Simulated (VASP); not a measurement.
Set up this calculation in VASP 6.6.1, as the native input.

```
Task                   : single point
Functional             : PBE
Potentials or basis    : VASP PAW PBE potentials, release 64 (In_d, Sb, As)
Cutoff                 : 520 eV
k mesh                 : 12 × 2 × 12
Occupations            : gaussian, width 0.1 eV
Spin                   : no spin polarisation
Dipole correction      : no
Further INCAR settings : ALGO = Normal; EDIFF = 1e-07; NBANDS = 36
```

The structure of In3Sb2As lies in POSCAR:

```
In3Sb2As
1.0
    3.0367415895      0.0000000000      0.0000000000
    0.0000000000     18.1566376512      0.0000000000
    0.0000000000      0.0000000000      3.0453149013
In Sb As
3 2 1
Direct
    0.0000000000      0.0000000000      0.8706229466
    0.0000000000      0.3444723838      0.9357307047
    0.0000000000      0.6555276162      0.9357307047
    0.0000000000      0.1712536696      0.8747186835
    0.0000000000      0.8287463304      0.8747186835
    0.0000000000      0.5000000000      0.7584782770
```

The input as run:

INCAR

```
PREC = Accurate ; ENCUT = 520
EDIFF = 1E-7 ; ISMEAR = 0
SIGMA = 0.1 ; LREAL = False
LASPH = True ; NELM = 60
ALGO = Normal ; ISIF = 2
LWAVE = False ; LCHARG = False
GGA = PE ; NBANDS = 36
```

KPOINTS

```
regular mesh
0
Gamma
  12 2 12
```

Potentials or basis: VASP PAW PBE potentials, release 64 (In_d, Sb, As).

The run is started by

```console
$ cat potpaw_PBE.64/In_d/POTCAR potpaw_PBE.64/Sb/POTCAR potpaw_PBE.64/As/POTCAR > POTCAR
$ mpirun -np 1 vasp_std > vasp.out
```

Results of the run:

```json
{"Pressure": "0.0 GPa", "Band gap on the k mesh": "zero (bands 27 and 28 overlap by 4.73 eV)"}
```

Caveat: spin-orbit coupling is left out, which moves the levels of the heavy elements.

Wall time 5.8 min on 1 thread of Intel(R) Xeon(R) 6975P-C (Granite Rapids), on a shared host, peak memory 0.64 GiB.
